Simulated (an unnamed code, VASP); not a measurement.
Two plane-wave programs on TlPd

The input POSCAR:

```
TlPd
1.0
    2.7756030000      4.8074830000      0.0000000000
   -2.7756030000      4.8074830000      0.0000000000
    0.0000000000      0.0000000000      4.5944770000
Tl Pd
3 3
Direct
    0.5000000000      0.5000000000      0.0000000000
    0.5000000000      0.0000000000      0.0000000000
    0.0000000000      0.5000000000      0.0000000000
    0.0000000000      0.0000000000      0.0000000000
    0.3333000000      0.3334000000      0.5000000000
    0.6666000000      0.6667000000      0.5000000000
```

Contents of INCAR.step1:

```
SYSTEM = TlPd
ALGO = Normal
EDIFF = 1E-4
ENCUT = 520
GGA = PE
ISMEAR = -1
LASPH = .True.
LCHARG = .False.
LREAL = .False.
LWAVE = .True.
NBANDS = 44
NELM = 60
PREC = Accurate
SIGMA = 0.023
```

INCAR.step2

```
SYSTEM = TlPd
ALGO = Normal
EDIFF = 1E-6
ENCUT = 520
ISIF = 2
ISMEAR = -1
ISTART = 1
LASPH = .True.
LCHARG = .False.
LMIXTAU = .True.
LREAL = .False.
LWAVE = .False.
METAGGA = R2SCAN
NBANDS = 44
NELM = 60
PREC = Accurate
SIGMA = 0.023
```

File KPOINTS:

```
k-points
0
Gamma
  7 7 7
  0 0 0
```

Input for the unnamed code:

```yaml
crystal:
  lattice:
    - [2.775603, 4.807483, 0.0]
    - [-2.775603, 4.807483, 0.0]
    - [0.0, 0.0, 4.594477]
  atoms:
    - { symbol: Tl, position: [0.5, 0.5, 0.0] }
    - { symbol: Tl, position: [0.5, 0.0, 0.0] }
    - { symbol: Tl, position: [0.0, 0.5, 0.0] }
    - { symbol: Pd, position: [0.0, 0.0, 0.0] }
    - { symbol: Pd, position: [0.3333, 0.3334, 0.5] }
    - { symbol: Pd, position: [0.6666, 0.6667, 0.5] }
  symmetry: { tolerance: 0.0003 }
kpoints:
  mp_grid: { grid: [7, 7, 7], shift: [0, 0, 0] }
  band_path:
    path:
      - [0.0, 0.0, 0.0]
      - [0.49999997, -1.3e-07, 0.0]
      - [0.66666654, 0.33333314, 0.0]
      - [0.0, 0.0, 0.0]
      - [0.0, 0.0, 0.5]
      - [0.49999997, -1.3e-07, 0.5]
      - [0.66666654, 0.33333314, 0.5]
      - [0.0, 0.0, 0.5]
      - [0.49999997, -1.3e-07, 0.5]
      - [0.49999997, -1.3e-07, 0.0]
      - [0.66666654, 0.33333314, 0.5]
    npoints: 6
magnetization:
  spin_polarized: false
scf:
  occupations: { method: fermi_dirac, width: 0.023 }
  lower_state_search: "off"
  max_iter: 200
hamiltonian:
  pseudopotentials: { kind: paw }
  xc: r2scan
basis:
  ecutwfc: 500
  fft_grid_basis: typed
output:
  forces: true
  stress: true
  eigenvalues: true
  bader: true
  populations: true
  elf: true
  write_potential: true
  volumetric_format: npy
  dos:
    e_range: [-12, 8]
    de: 0.05
    projected: { site_lists: { Pd: [Pd], Tl: [Tl] } }
checkpoint:
  read: saved_state
```

Alike in both runs: task single point; functional r2SCAN; k mesh 7 × 7 × 7; occupations fermi-dirac, width 0.023 eV; no spin polarisation.

|  | VASP | unnamed code |
| --- | --- | --- |
| version | VASP 6.6.1 | unnamed code |
| potentials or method | VASP PAW PBE potentials, release 64 (Tl_d, Pd) | PAW plane waves |
| plane-wave cutoff (eV) | 520 | 500 |
| valence electrons in the cell | 69 | 93 |

VASP gave:

| Property | Result |
| --- | --- |
| pressure (GPa) | 13.5 |
| traceless stress, the component that is largest in VASP (GPa) | -9.27 |

**Question.** Estimate the unnamed code's values.

**Answer.** Pressure (GPa): 13.0; traceless stress, the component that is largest in VASP (GPa): -9.26.

VASP's potentials were made for PBE, not for r2SCAN. VASP's potentials hold 69 valence electrons a cell and the unnamed code's 93, so a difference there can come from the potentials and not from the codes. The unnamed code's warnings: structure snapped to symmetry.

Spin-orbit coupling is off throughout.
